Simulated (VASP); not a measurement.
A run of VASP 6.6.1 is set up as follows.

File INCAR:

```
PREC = Accurate
ENCUT = 520
EDIFF = 1E-6
ISMEAR = 0
SIGMA = 0.15
LREAL = F
LASPH = T
NELM = 80
ALGO = Fast
ISIF = 2
LWAVE = F
LCHARG = F
GGA = PS
NBANDS = 34
```

Contents of KPOINTS:

```
Automatic mesh
0
Gamma
  12 12 12
```

File POSCAR:

```
CoW3
1.0
    4.0511572256      0.0000000000      0.0000000000
    0.0000000000      4.0511572256      0.0000000000
    0.0000000000      0.0000000000      3.9547011012
Co W
1 3
Direct
    0.0000000000      0.0000000000      0.0000000000
    0.0000000000      0.5000000000      0.5000000000
    0.5000000000      0.0000000000      0.5000000000
    0.5000000000      0.5000000000      0.0000000000
```

Potentials or basis: VASP PAW PBE potentials, release 64 (Co, W_sv).

Command:

```sh
$ cat potpaw_PBE.64/Co/POTCAR potpaw_PBE.64/W_sv/POTCAR > POTCAR
$ mpirun -np 1 vasp_std > vasp.out
```

Problem. Estimate the band gap on the k mesh.

Solution. Zero (an odd number of electrons rules out a gap without spin polarisation).

Problem. Predict the pressure.

Solution. -27.9 GPa.

Stress tensor (GPa, compression positive):
```
-27.97   0.00   0.00
  0.00 -27.97   0.00
  0.00   0.00 -27.66
```

Caveat: the cell differs from its parent crystal (strain +0.050 along x and y, +0.025 along z); the cell stands under tension; the PAW data sets were made with another functional, which shifts forces and pressure a little; spin-orbit coupling is left out, which moves the levels of the heavy elements; the run has no spin polarisation. Spin polarisation is off, so any magnetic state and its effect on volume and gap are missing.

Run time: the PBEsol single point behind this (4 atoms in its input) needed 3.7 min (wall time) on one MPI rank of Intel Xeon 6975P-C (Granite Rapids). The host was shared, so the time is rough.
